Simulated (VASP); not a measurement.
# WC (P-6m2) in VASP: notebook

The runs below take WC through single point, with PBEsol.

All numbers are computed with VASP 6.6.1; they aren't measurements. Logs are shortened: lines on timing, memory, paths and dates and some standing lists are left out, and cuts for length are marked.

### Step 1. The cell of the first run

Symmetry: P-6m2, No. 187, hexagonal system. The conventional cell has a = 2.863 Å, b = 2.863 Å, c = 2.801 Å, α = 90.00°, β = 90.00°, γ = 120.00°. Within 2.9 Å of W (site symmetry -6m2) lie 6 C at 2.17 Å and 8 W at 2.80 to 2.86 Å. Within 2.9 Å of C (site symmetry -6m2) lie 6 W at 2.17 Å and 8 C at 2.80 to 2.86 Å.

### Step 2. Single point, PBEsol

Input file INCAR:

```
SYSTEM = WC
ALGO = Normal
EDIFF = 1E-6
ENCUT = 520
GGA = PS
ISIF = 2
ISMEAR = -1
LASPH = .TRUE.
LCHARG = .FALSE.
LREAL = .FALSE.
LWAVE = .FALSE.
NBANDS = 16
NELM = 100
PREC = Accurate
SIGMA = 0.08
```

Input file KPOINTS:

```
k-points
0
G
  18 18 16
  0 0 0
```

Input file POSCAR:

```
WC
1.0
    2.8629113554      0.0000000000      0.0000000000
   -1.4314556777      2.4793539625      0.0000000000
    0.0000000000      0.0000000000      2.8006367875
W C
1 1
Direct
    0.0000000000      0.0000000000      0.0000000000
    0.6666666667      0.3333333333      0.5000000000
```

Potentials or basis: VASP PAW PBE potentials, release 64 (W_sv, C).

Started as:

```console
> cat potpaw_PBE.64/W_sv/POTCAR potpaw_PBE.64/C/POTCAR > POTCAR
> mpirun -np 1 vasp_std > vasp.out
```

OUTCAR:

```text
SYSTEM = WC
   EDIFF = 1E-6
   ENCUT = 520
   GGA = PS
   ISIF = 2
   ISMEAR = -1
   LASPH = .TRUE.
   LREAL = .FALSE.
   NELM = 100
   PREC = Accurate

 ion  position               nearest neighbor table
   1  0.000  0.000  0.000-   2 2.17   2 2.17   2 2.17   2 2.17   2 2.17   2 2.17
   2  0.667  0.333  0.500-   1 2.17   1 2.17   1 2.17   1 2.17   1 2.17   1 2.17

  LATTYP: Found a hexagonal cell.
 ALAT       =     2.8629113554
 C/A-ratio  =     0.9782478183

  Lattice vectors:

 A1 = (   2.8629113554,   0.0000000000,   0.0000000000)
 A2 = (  -1.4314556777,   2.4793539625,   0.0000000000)
 A3 = (   0.0000000000,   0.0000000000,   2.8006367875)

Analysis of symmetry for initial positions (statically):
=====================================================================
 Subroutine PRICEL returns:
 Original cell was already a primitive cell.

 Routine SETGRP: Setting up the symmetry group for a
 hexagonal supercell.

 Subroutine GETGRP returns: Found 12 space group operations
 (whereof 12 operations were pure point group operations)
 out of a pool of 24 trial point group operations.

The static configuration has the point symmetry D_3h.

Analysis of symmetry for dynamics (positions and initial velocities):
=====================================================================
 Subroutine PRICEL returns:
 Original cell was already a primitive cell.

 Routine SETGRP: Setting up the symmetry group for a
 hexagonal supercell.

 Subroutine GETGRP returns: Found 12 space group operations
 (whereof 12 operations were pure point group operations)
 out of a pool of 24 trial point group operations.

The dynamic configuration has the point symmetry D_3h.

 Subroutine INISYM returns: Found 12 space group operations
 (whereof 12 operations are pure point group operations),
 and found     1 'primitive' translations

----------------------------------------------------------------------------------------

                                     Primitive cell

  volume of cell :      19.8794

  direct lattice vectors                    reciprocal lattice vectors
     2.862911355  0.000000000  0.000000000     0.349294783  0.201665437  0.000000000
    -1.431455678  2.479353962  0.000000000     0.000000000  0.403330874  0.000000000
     0.000000000  0.000000000  2.800636787     0.000000000  0.000000000  0.357061653

  length of vectors
     2.862911355  2.862911355  2.800636787     0.403330874  0.403330874  0.357061653

  position of ions in fractional coordinates (direct lattice)
     0.000000000  0.000000000  0.000000000
     0.666666667  0.333333333  0.500000000

  ion indices of the primitive-cell ions
   primitive index   ion index
                 1           1
                 2           2

----------------------------------------------------------------------------------------

 KPOINTS: k-points

Automatic generation of k-mesh.
 Grid dimensions read from file:
 generate k-points for:   18   18   16

 Generating k-lattice:

  Cartesian coordinates                     Fractional coordinates (reciprocal lattice)
     0.019405266  0.011203635  0.000000000     0.055555556  0.000000000  0.000000000
     0.000000000  0.022407271  0.000000000     0.000000000  0.055555556  0.000000000
     0.000000000  0.000000000  0.022316353     0.000000000  0.000000000  0.062500000

  Length of vectors
     0.022407271  0.022407271  0.022316353

  Shift w.r.t. Gamma in fractional coordinates (k-lattice)
     0.000000000  0.000000000  0.000000000

 Subroutine IBZKPT returns following result:
 ===========================================

 Found    333 irreducible k-points:

 Following reciprocal coordinates:
            Coordinates               Weight
  0.000000  0.000000  0.000000      1.000000
  0.055556 -0.000000  0.000000      6.000000
  0.111111 -0.000000  0.000000      6.000000
  0.166667 -0.000000  0.000000      6.000000
  0.222222 -0.000000  0.000000      6.000000
  0.277778 -0.000000  0.000000      6.000000
[... 16 lines left out ...]
  0.333333  0.111111  0.000000     12.000000
  0.388889  0.111111  0.000000     12.000000
 [... further k-points ...]
   k-points           NKPTS =    333   k-points in BZ     NKDIM =    333   number of bands    NBANDS=     16
   number of dos      NEDOS =    301   number of ions     NIONS =      2
   total plane-waves  NPLWV =  13824
   dimension x,y,z NGX =    24 NGY =   24 NGZ =   24
   dimension x,y,z NGXF=    48 NGYF=   48 NGZF=   48
   ions per type =               1   1
   NGX,Y,Z   is equivalent  to a cutoff of  13.94, 13.94, 14.25 a.u.
   NGXF,Y,Z  is equivalent  to a cutoff of  27.87, 27.87, 28.49 a.u.
 SYSTEM =  WC
   PREC   = accura    normal or accurate (medium, high low for compatibility)
   ISTART =      0    job   : 0-new  1-cont  2-samecut
   ICHARG =      2    charge: 1-file 2-atom 10-const
   ISPIN  =      1    spin polarized calculation?
   LNONCOLLINEAR =      F non collinear calculations
   LSORBIT =      F    spin-orbit coupling
   LASPH  =      T    aspherical Exc in radial PAW
   ENCUT  =  520.0 eV  38.22 Ry    6.18 a.u.   5.32  5.32  5.21*2*pi/ulx,y,z
   NELM   =    100;   NELMIN=  2; NELMDL= -5     # of ELM steps
   EDIFF  = 0.1E-05   stopping-criterion for ELM
   LREAL  =      F    real-space projection
   EDIFFG = 0.1E-04   stopping-criterion for IOM
   NSW    =      0    number of steps for IOM
   IBRION =     -1    ionic relax: 0-MD 1-quasi-New 2-CG
   NFREE  =      0    steps in history (QN), initial steepest desc. (CG)
   ISIF   =      2    stress and relaxation
   ISYM   =      2    0-nonsym 1-usesym 2-fastsym
   POTIM  = 0.5000    time-step for ionic-motion
   TEBEG  =    0.0;   TEEND  =   0.0 temperature during run
   PSTRESS=    0.0 pullay stress
   NELECT =      18.0000    total number of electrons
   NUPDOWN=      -1.0000    fix difference up-down
   EMIN   =  10.00;   EMAX   =-10.00  energy-range for DOS
   EFERMI =   0.00;   METHOD = LEGACY
   ISMEAR =    -1;   SIGMA  =   0.08  broadening in eV -4-tet -1-fermi 0-gaus
   EFERMI_NEDOS =   21; number of points for ismear=-14 and -15
   IALGO  =     38    algorithm
   IMIX   =      4    mixing-type and parameters
     AMIX     =   0.40;   BMIX     =  1.00
     AMIX_MAG =   1.60;   BMIX_MAG =  1.00
  volume/ion in A,a.u.               =       9.94        67.08
  Fermi-wavevector in a.u.,A,eV,Ry     =   1.583791  2.992931 34.128780  2.508395
  Thomas-Fermi vector in A             =   2.683508
   LORBIT       =      0    0 simple, 1 ext, 2 COOP (PROOUT), +10 PAW based schemes
   GGA     = PS    functional components
   LHFCALC =     F    Hartree Fock is set to
   AEXX    =    0.0000 exact exchange contribution
   IVDW    =     0    specifies the selected vdW correction
   LEPSILON=     F    determine dielectric tensor
   LRPA    =     F    only Hartree local field effects (RPA)
 non-spin polarized calculation
  energy-cutoff  :      520.00
  volume of cell :       19.88
 maximum number of plane-waves:       555
 NGX is ok and might be reduce to    24

 number of electron      18.0000000 magnetization

 Free energy of the ion-electron system (eV)
  ---------------------------------------------------
  ext. energy  EPLUGINS =         0.00000000
  ---------------------------------------------------
  free energy    TOTEN  =       -23.86467888 eV

  energy without entropy =      -23.85843401  energy(sigma->0) =      -23.86155645

 E-fermi :  11.5690     XC(G=0): -14.1676

 val. band max:       11.5287079325   @ k =   0.0556  -0.0000   0.2500
 cond. band min:      11.5726454840   @ k =   0.4444  -0.0000   0.4375
 fundamental gap:      0.0439375516
 Fermi energy:        11.5690337238

 k-point     1 :       0.0000    0.0000    0.0000
  band No.  band energies     occupation
      1     -62.2876      2.00000
      2     -26.2799      2.00000
      3     -26.1509      2.00000
      4     -26.1509      2.00000
      5      -3.2033      2.00000
      6       6.9695      2.00000
[... 8 lines left out ...]
     15      26.2969      0.00000
     16      28.6760      0.00000

 k-point     2 :       0.0556   -0.0000    0.0000
  band No.  band energies     occupation
      1     -62.2854      2.00000
      2     -26.2759      2.00000
      3     -26.1819      2.00000
      4     -26.1578      2.00000
      5      -3.1160      2.00000
      6       7.0047      2.00000
[... 8 lines left out ...]
     15      26.0795      0.00000
     16      28.8582      0.00000

 k-point     3 :       0.1111   -0.0000    0.0000
  band No.  band energies     occupation
      1     -62.2791      2.00000
      2     -26.2702      2.00000
      3     -26.2643      2.00000
      4     -26.1777      2.00000
      5      -2.8615      2.00000
      6       6.9971      2.00000
[... 8 lines left out ...]
     15      25.7211      0.00000
     16      29.3831      0.00000

 k-point     4 :       0.1667   -0.0000    0.0000
  band No.  band energies     occupation
      1     -62.2695      2.00000
      2     -26.4034      2.00000
      3     -26.2466      2.00000
      4     -26.2080      2.00000
      5      -2.4607      2.00000
      6       6.6416      2.00000
[... 8 lines left out ...]
     15      25.5190      0.00000
     16      30.1926      0.00000
[... 324 lines left out ...]
 k-point    22 :       0.2778    0.1111    0.0000
  band No.  band energies     occupation
      1     -62.2300      2.00000
      2     -26.8785      2.00000
      3     -26.3783      2.00000
      4     -26.1737      2.00000
      5      -0.5660      2.00000
      6       5.0225      2.00000
[... 8 lines left out ...]
     15      27.1363      0.00000
     16      28.6734      0.00000

 k-point    23 :       0.3333    0.1111    0.0000
  band No.  band energies     occupation
      1     -62.2209      2.00000
      2     -26.9842      2.00000
      3     -26.4161      2.00000
      4     -26.1567      2.00000
      5      -0.0273      2.00000
      6       4.6884      2.00000
[... 8 lines left out ...]
     15      26.7606      0.00000
     16      28.8669      0.00000

 k-point    24 :       0.3889    0.1111    0.0000
  band No.  band energies     occupation
      1     -62.2150      2.00000
      2     -27.0524      2.00000
      3     -26.4407      2.00000
      4     -26.1456      2.00000
      5       0.3646      2.00000
      6       4.4712      2.00000
[... 8 lines left out ...]
     15      25.8987      0.00000
     16      29.6235      0.00000

 [... further k-points ...]
[... 5 lines left out ...]
  --------------------------------------------------------------------------------------
  -------------------------------------------------------------------------------------
  Total        2.0320829      2.0320829      2.0798915     -0.0000000      0.0000000      0.0000000
  in kB      163.7754409    163.7754409    167.6285684     -0.0000000      0.0000000      0.0000000
  external PRESSURE =     165.0598167 kB  Pullay stress =       0.0000000 kB

 VOLUME and BASIS-vectors are now :
 -----------------------------------------------------------------------------
  energy-cutoff  :      520.00
  volume of cell :       19.88
      direct lattice vectors                 reciprocal lattice vectors
     2.862911355  0.000000000  0.000000000     0.349294783  0.201665437  0.000000000
    -1.431455678  2.479353962  0.000000000     0.000000000  0.403330874  0.000000000
     0.000000000  0.000000000  2.800636787     0.000000000  0.000000000  0.357061653

 POSITION                                       TOTAL-FORCE (eV/Angst)
 -----------------------------------------------------------------------------------
      0.00000      0.00000      0.00000        -0.000000      0.000000      0.000000
      1.43146      0.82645      1.40032         0.000000      0.000000      0.000000
 -----------------------------------------------------------------------------------
    total drift:                               -0.000000      0.000000      0.000000

  FREE ENERGIE OF THE ION-ELECTRON SYSTEM (eV)
  ---------------------------------------------------
  free  energy   TOTEN  =       -23.8646788845 eV

  energy  without entropy=      -23.8584340107  energy(sigma->0) =      -23.86155645
```

Wall time 72 s (1 thread of AMD EPYC 7R13 (Zen 3), shared host); peak memory 0.2 GiB.

Results:

```yaml
Free_energy: -23.8647 eV
Pressure: 16.5 GPa
Band_gap_on_the_k_mesh: zero (bands 9 and 10 overlap by 1.30 eV)
```

Stress tensor (GPa, compression positive):
```
16.38  0.00  0.00
 0.00 16.38  0.00
 0.00  0.00 16.76
```

Caveat: the cell stands under pressure; the PAW data sets were made with another functional, which shifts forces and pressure a little; spin-orbit coupling is left out, which moves the levels of the heavy elements.

### Step 3. Single point, PBEsol

This run uses another cell than the first one, of 10.05 Å³/atom.

Input file INCAR:

```
ALGO = Normal ; EDIFF = 1E-6
ENCUT = 520 ; GGA = PS
ISIF = 2 ; ISMEAR = -1
LASPH = T ; LCHARG = F
LREAL = F ; LWAVE = F
NBANDS = 16 ; NELM = 100
PREC = Accurate ; SIGMA = 0.08
```

Input file KPOINTS:

```
k-points
0
Gamma
  18 18 16
```

Input file POSCAR:

```
WC
1.0
    2.8742494384      0.0000000000      0.0000000000
   -1.4371247192      2.4891730305      0.0000000000
    0.0000000000      0.0000000000      2.8090945672
W C
1 1
Direct
    0.0000000000      0.0000000000      0.0000000000
    0.6666666667      0.3333333333      0.5000000000
```

Potentials or basis: VASP PAW PBE potentials, release 64 (W_sv, C).

Started as:

```console
> cat potpaw_PBE.64/W_sv/POTCAR potpaw_PBE.64/C/POTCAR > POTCAR
> mpirun -np 1 vasp_std > vasp.out
```

OUTCAR:

```text
EDIFF = 1E-6
   ENCUT = 520
   GGA = PS
   ISIF = 2
   ISMEAR = -1
   LASPH = T
   LREAL = F
   NELM = 100
   PREC = Accurate

 ion  position               nearest neighbor table
   1  0.000  0.000  0.000-   2 2.17   2 2.17   2 2.17   2 2.17   2 2.17   2 2.17
   2  0.667  0.333  0.500-   1 2.17   1 2.17   1 2.17   1 2.17   1 2.17   1 2.17

  LATTYP: Found a hexagonal cell.
 ALAT       =     2.8742494384
 C/A-ratio  =     0.9773315182

  Lattice vectors:

[... 192 lines left out ...]
      6       6.8759      2.00000
[... 433 lines left out ...]
      3     -26.6184      2.00000
      4     -26.3329      2.00000
      5       0.2466      2.00000
      6       4.3624      2.00000
[... 8 lines left out ...]
     15      25.5887      0.00000
     16      29.3114      0.00000

 [... further k-points ...]
[... 5 lines left out ...]
  --------------------------------------------------------------------------------------
  -------------------------------------------------------------------------------------
  Total        1.4182052      1.4182052      1.4647797      0.0000000     -0.0000000      0.0000000
  in kB      113.0586390    113.0586390    116.7715339      0.0000000     -0.0000000      0.0000000
  external PRESSURE =     114.2962706 kB  Pullay stress =       0.0000000 kB

 VOLUME and BASIS-vectors are now :
 -----------------------------------------------------------------------------
  energy-cutoff  :      520.00
  volume of cell :       20.10
      direct lattice vectors                 reciprocal lattice vectors
     2.874249438  0.000000000  0.000000000     0.347916916  0.200869925  0.000000000
    -1.437124719  2.489173030  0.000000000     0.000000000  0.401739850  0.000000000
     0.000000000  0.000000000  2.809094567     0.000000000  0.000000000  0.355986591

 POSITION                                       TOTAL-FORCE (eV/Angst)
 -----------------------------------------------------------------------------------
      0.00000      0.00000      0.00000         0.000000      0.000000      0.000000
      1.43712      0.82972      1.40455        -0.000000      0.000000      0.000000
 -----------------------------------------------------------------------------------
    total drift:                                0.000000     -0.000000      0.000000

  FREE ENERGIE OF THE ION-ELECTRON SYSTEM (eV)
  ---------------------------------------------------
  free  energy   TOTEN  =       -23.8838075886 eV

  energy  without entropy=      -23.8774696679  energy(sigma->0) =      -23.88063863
```

Run time: 70 s. Hardware: 1 thread of AMD EPYC 7R13 (Zen 3), shared host; peak memory 0.2 GiB.

Results:

```yaml
Free_energy: -23.8838 eV
Pressure: 11.4 GPa
Band_gap_on_the_k_mesh: zero (bands 9 and 10 overlap by 1.28 eV)
```

Caveat: the cell stands under pressure; the PAW data sets were made with another functional, which shifts forces and pressure a little; spin-orbit coupling is left out, which moves the levels of the heavy elements.

### Step 4. Single point, PBEsol

This run uses another cell than the first one, of 10.12 Å³/atom.

Input file INCAR:

```
SYSTEM = WC
  PREC = Accurate
  ENCUT = 520
  EDIFF = 1E-7
  ISMEAR = -1
  SIGMA = 0.08
  LREAL = .False.
  LASPH = .True.
  NELM = 60
  ALGO = Normal
  ISIF = 2
  LWAVE = .False.
  LCHARG = .True.
  GGA = PS
  LELF = .True.
  LVHAR = .True.
  NBANDS = 16
```

Input file KPOINTS:

```
regular mesh
0
Gamma
  18 18 16
  0 0 0
```

Input file POSCAR:

```
WC
1.0
    2.8814424573      0.0000000000      0.0000000000
   -1.4407212286      2.4954023675      0.0000000000
    0.0000000000      0.0000000000      2.8144146875
W C
1 1
Direct
    0.0000000000      0.0000000000      0.0000000000
    0.6666666667      0.3333333333      0.5000000000
```

Started as:

```console
> cat potpaw_PBE.64/W_sv/POTCAR potpaw_PBE.64/C/POTCAR > POTCAR
> mpirun -np 1 vasp_std > vasp.out
```

It took 82 s on 1 thread of AMD EPYC 7R13 (Zen 3), shared host; peak memory 0.2 GiB.

The run converged. Its results:

* Free energy: -23.8925 eV
* Pressure: 8.4 GPa
* Band gap on the k mesh: zero (bands 9 and 10 overlap by 1.27 eV)

Stress tensor (GPa, compression positive):
```
8.24 0.00 0.00
0.00 8.24 0.00
0.00 0.00 8.61
```

Levels at points of the mesh, in eV from the Fermi level:
```
           k point  band 5  band 6  band 7  band 8  band 9  band 10  band 11  band 12  band 13  band 14
(0.00, 0.00, 0.00)  -14.63   -4.49   -3.44   -3.44    0.11     3.33     3.33     5.78     5.78     6.57
(0.50, 0.00, 0.00)  -11.17   -7.16   -3.74   -3.72   -0.45     2.40     4.69     5.08     7.01     9.86
(0.00, 0.00, 0.50)  -10.41   -8.85   -2.07   -2.07   -0.64    -0.64     3.78     4.59     4.59    10.12
(0.50, 0.00, 0.50)  -11.44   -6.63   -4.45   -4.25    0.33     4.60     5.51     6.89     9.48    10.47
```

Caveat: the cell stands under pressure; the PAW data sets were made with another functional, which shifts forces and pressure a little; spin-orbit coupling is left out, which moves the levels of the heavy elements.

### Step 5. Overview

| cell | gap on the mesh (eV) | pressure (GPa) |
| --- | --- | --- |
| a = 2.863, b = 2.863, c = 2.801 Å, angles 90.0, 90.0, 120.0°, 2 atoms | none | 16.5 |
| a = 2.874, b = 2.874, c = 2.809 Å, angles 90.0, 90.0, 120.0°, 2 atoms | none | 11.4 |
| a = 2.881, b = 2.881, c = 2.814 Å, angles 90.0, 90.0, 120.0°, 2 atoms | none | 8.4 |

Alike in all rows: task single point; level PBEsol; potentials or basis VASP PAW PBE potentials, release 64 (W_sv, C); no spin polarisation; k mesh 18 × 18 × 16; cutoff (eV) 520; smearing fermi-dirac 0.08 eV.

Caveats: the cell stands under pressure; the PAW data sets were made with another functional, which shifts forces and pressure a little; spin-orbit coupling is left out, which moves the levels of the heavy elements.

Total energies depend on the potentials used, so only differences within one code and one set of settings carry meaning.

The gap in the log of VASP goes by the Fermi energy; the results here count the filled bands.